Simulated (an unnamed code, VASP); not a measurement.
## HClF2 in VASP and in the unnamed code

```
CELL_PARAMETERS angstrom
3.78976 0.00000 0.00000
-1.89488 3.28203 0.00000
0.00000 0.00000 6.05375
ATOMIC_POSITIONS crystal
H 0.00000 0.00000 0.50000
Cl 0.00000 0.00000 0.00000
F 0.00000 0.00000 0.31281
F 0.00000 0.00000 0.68719
```

Alike in both runs: functional PBE; dispersion D3(BJ); k mesh 12 × 12 × 6; occupations gaussian, width 0.02 eV; no spin polarisation.

The unnamed code relaxed the structure, and its values are those at the end. VASP's run is a single point on that final structure, the one shown.

|  | VASP | unnamed code |
| --- | --- | --- |
| version | VASP 6.6.1 | unnamed code |
| potentials or method | VASP PAW PBE potentials, release 64 (H, Cl, F) | scalar-relativistic, plane waves, PAW |
| plane-wave cutoff (eV) | 520 | 420 |
| valence electrons in the cell | 22 | 22 |

The unnamed code gave:

- gap on the k mesh at the Fermi level (eV): 1.19
- least direct gap on the mesh (eV): 1.19
- pressure (GPa): 0.0
- rms of the force components (eV/Å): 0.000

**Question.** What did VASP give for the same quantities?

**Answer.** gap on the k mesh at the Fermi level (eV): 1.20; least direct gap on the mesh (eV): 1.20; pressure (GPa): -0.2; rms of the force components (eV/Å): 0.033.

Run times:

|  | VASP | unnamed code |
| --- | --- | --- |
| wall time | not given | 48 s |
| run on | 1 core | 1 thread |
| processor | Intel Xeon 6975P-C (Granite Rapids) | Arm Neoverse V2 |
| launch command | `mpirun -np 1 vasp_std > vasp.out` | `dft run input.yaml --threads 1 --pin off --max-ram 2560MiB --backend cpu --events-out ev --progress --plain --runs-dir out` |

Each time is that of a single run on a shared host, so it is rough. The unnamed code's time covers its whole relaxation, of 11 steps. The unnamed code was a development build. These times show the scale of the cost.
